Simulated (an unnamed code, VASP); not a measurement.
RbLa2Cl2: VASP beside the unnamed code

Contents of INCAR:

```
SYSTEM = RbLa2Cl2
PREC = Accurate
ENCUT = 600
EDIFF = 1E-6
ISMEAR = 0
SIGMA = 0.1
LREAL = .FALSE.
LASPH = .TRUE.
NELM = 80
ALGO = Normal
ISIF = 3
LWAVE = .FALSE.
LCHARG = .FALSE.
GGA = PE
IBRION = 2
NSW = 90
EDIFFG = -0.04
```

File KPOINTS:

```
regular mesh
0
G
  6 6 2
  0 0 0
```

Contents of POSCAR:

```
RbLa2Cl2
1.0
    5.1247111300      0.0000000000      0.0000000000
   -2.5623555600      4.4381300200      0.0000000000
    0.0000000000      0.0000000000      8.4309407700
Rb La Cl
1 2 2
Direct
    0.0000000000      0.0000000000      0.0000000000
    0.3333333300      0.6666666700      0.6308000100
    0.6666666700      0.3333333300      0.3691999900
    0.6666666700      0.3333333300      0.7471000000
    0.3333333300      0.6666666700      0.2529000000
```

Input for the unnamed code:

```yaml
crystal:
  lattice:
    - [5.12471113, 0.0, 0.0]
    - [-2.56235556, 4.43813002, 0.0]
    - [0.0, 0.0, 8.43094077]
  atoms:
    - { symbol: Rb, position: [0.0, 0.0, 0.0] }
    - { symbol: La, position: [0.33333333, 0.66666667, 0.63080001] }
    - { symbol: La, position: [0.66666667, 0.33333333, 0.36919999] }
    - { symbol: Cl, position: [0.66666667, 0.33333333, 0.7471] }
    - { symbol: Cl, position: [0.33333333, 0.66666667, 0.2529] }
basis:
  ecutwfc: 420
kpoints:
  mp_grid: { grid: [6, 6, 2] }
hamiltonian:
  xc: pbe
scf:
  occupations: { method: gaussian, width: 0.1 }
  lower_state_search: "off"
output:
  forces: true
  stress: true
  eigenvalues: true
relax:
  adjacent_minimum: "off"
  f_tol: 0.04
  max_steps: 70
  cell: { stress_tol: 0.4 }
```

Change from the starting cell: species swapped into the EuMg2Sb2 type (P-3m1, No. 164).

Alike in both runs: task relaxation of cell and atoms; functional PBE; k mesh 6 × 6 × 2; occupations gaussian, width 0.1 eV; no spin polarisation.

|  | VASP | unnamed code |
| --- | --- | --- |
| version | VASP 6.6.1 | unnamed code |
| potentials or method | VASP PAW PBE potentials, release 64 (Rb_sv, La, Cl) | scalar-relativistic, plane waves, PAW |
| plane-wave cutoff (eV) | 600 | 420 |
| valence electrons in the cell | 45 | 45 |

|  | VASP | unnamed code | unnamed code less VASP |
| --- | --- | --- | --- |
| gap on the k mesh at the Fermi level, each at its own relaxed structure (eV) | none | none | - |
| relaxed volume (Å³/atom) | 44.18 | 42.29 | -1.898 |
| relaxed length of the cell vector where the two differ most in proportion (Å) | 10.690 | 10.220 | -0.4691 |

A gap of «none» marks a metal or a gap that the smearing closes.

The k mesh is coarse, so the values compare programs but aren't converged. Neither program's run includes spin-orbit coupling. Noted on VASP's run: the volume moved by over 15 %.

Cost of the runs:

- unnamed code: 59 s of wall time on 1 thread of an Arm Neoverse V2, started by `dft run input.yaml --threads 1 --pin off --max-ram 2560MiB --backend cpu --events-out ev --progress --plain --runs-dir out`.

Each time is that of a single run on a shared host, so it is rough. The unnamed code's time covers its whole relaxation, of 10 steps. The unnamed code was a development build. These times show the scale of the cost.
